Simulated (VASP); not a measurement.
Runs of VASP 6.6.1 on Si. The structure is that of space group Fd-3m (No. 227), or close to it. The cells are those of the table. 

```csv
cell,gap on the mesh (eV),pressure (GPa)
"a = 3.944 Å, angles 60.0°, 2 atoms",0.71,(b)
"a = 3.981 Å, angles 60.0°, 2 atoms",0.75,-6.4
"a = 3.868 Å, angles 60.0°, 2 atoms",(c),(a)
"a = 3.829 Å, angles 60.0°, 2 atoms",0.56,2.8
```

Alike in all rows: task single point; level PBE; potentials or basis VASP PAW PBE potentials, release 64 (Si); no spin polarisation; k mesh 12 × 12 × 12; cutoff (eV) 500; smearing gaussian 0.02 eV.

Q: Fill in the values left out.

A: (a) -0.1; (b) -4.6; (c) 0.61.

Caveats: the cell stands under tension (at least some runs).

A k mesh can miss the band edges.

Timing: 4 timed runs behind this (PBE single point; inputs of 2 atoms) took 20 to 29 s of wall time each, on one MPI rank of Intel Xeon (Emerald Rapids) or Intel Xeon 8481C. The hosts were shared with other jobs.
